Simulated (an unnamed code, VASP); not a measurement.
## Two plane-wave programs on MoS2

```xyz
3
Lattice="3.1252 0.0000 0.0000 -1.5626 2.7065 0.0000 0.0000 0.0000 25.9200" Properties=species:S:1:pos:R:3 pbc="T T T"
S     1.5626    0.9022    7.7286
S     1.5626    0.9022   10.8482
Mo    0.0000    1.8043    9.2899
```

Alike in both runs: task single point; functional PBEsol; dispersion D4; k mesh 12 × 12 × 1; occupations gaussian, width 0.04 eV; no spin polarisation.

|  | VASP | unnamed code |
| --- | --- | --- |
| version | VASP 6.6.1 | unnamed code |
| potentials or method | VASP PAW PBE potentials, release 64 (S, Mo_sv), cutoff 400 eV | scalar-relativistic, plane waves, PAW |
| valence electrons in the cell | 26 | 26 |

```tsv
	VASP	unnamed code	unnamed code less VASP
gap on the k mesh at the Fermi level (eV)	1.87	1.86	-0.005
least direct gap on the mesh (eV)	1.87	1.86	-0.005
rms of the force components (eV/Å)	0.024	0.024	+0.0003
```

VASP's potentials were made for PBE, not for PBEsol, and the unnamed code warns of the same on its side.

Run times:

|  | VASP | unnamed code |
| --- | --- | --- |
| wall time | not given | 6.6 s |
| run on | 1 core | 2 threads |
| processor | Intel Xeon 6975P-C | Intel Xeon Platinum 8259CL (Skylake/Cascade Lake) |
| launch command | `mpirun -np 1 vasp_std > vasp.out` | `dft run input.yaml --threads 2 --pin off --max-ram 5120MiB --backend cpu --events-out ev --progress --plain --runs-dir out` |

Each time is that of a single run on a host shared with other jobs, which can slow it. A run may also have computed things that aren't shown. The unnamed code was a development build.
